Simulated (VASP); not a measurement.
Input of a VASP 6.6.1 run:

File INCAR:

```
ALGO = Normal
EDIFF = 1E-6
ENCUT = 600
GGA = PS
GGA_COMPAT = False
ISIF = 2
ISMEAR = 1
LASPH = True
LCHARG = False
LMAXMIX = 4
LNONCOLLINEAR = True
LORBIT = 11
LORBMOM = True
LREAL = False
LSORBIT = True
LWAVE = False
MAGMOM = 0 0 0 1.061 1.061 0
NBANDS = 24
NELM = 200
PREC = Accurate
SIGMA = 0.3
```

The input KPOINTS:

```
k-points
0
Gamma
  6 6 6
```

POSCAR

```
BeNi
1.0
    2.5869995900      0.0000000000      0.0000000000
    0.0000000000      2.5869995900      0.0000000000
    0.0000000000      0.0000000000      2.5869995900
Be Ni
1 1
Direct
    0.0000000000      0.0000000000      0.0000000000
    0.5000000000      0.5000000000      0.5000000000
```

Potentials or basis: VASP PAW PBE potentials, release 64 (Be, Ni).

Launch:

```sh
$ cat potpaw_PBE.64/Be/POTCAR potpaw_PBE.64/Ni/POTCAR > POTCAR
$ mpirun -np 1 vasp_ncl > vasp.out
```

Question: Predict the pressure.

Answer: -0.6 GPa.

Question: Estimate the net moment.

Answer: 0.00 μB per cell.

Moments on the atoms (μB; x, y, z):
```
Be  0.00 0.00 0.00
Ni  0.00 0.00 0.00
```

Caveat: the k points lie up to 0.40 Å⁻¹ apart; the PAW data sets were made with another functional, which shifts forces and pressure a little.

Cost: the PBEsol single point with spin-orbit coupling behind this (2 atoms in its input) took 73 s of wall time on one MPI rank of Intel Xeon (Emerald Rapids). The host was shared with other jobs, which can slow a run.
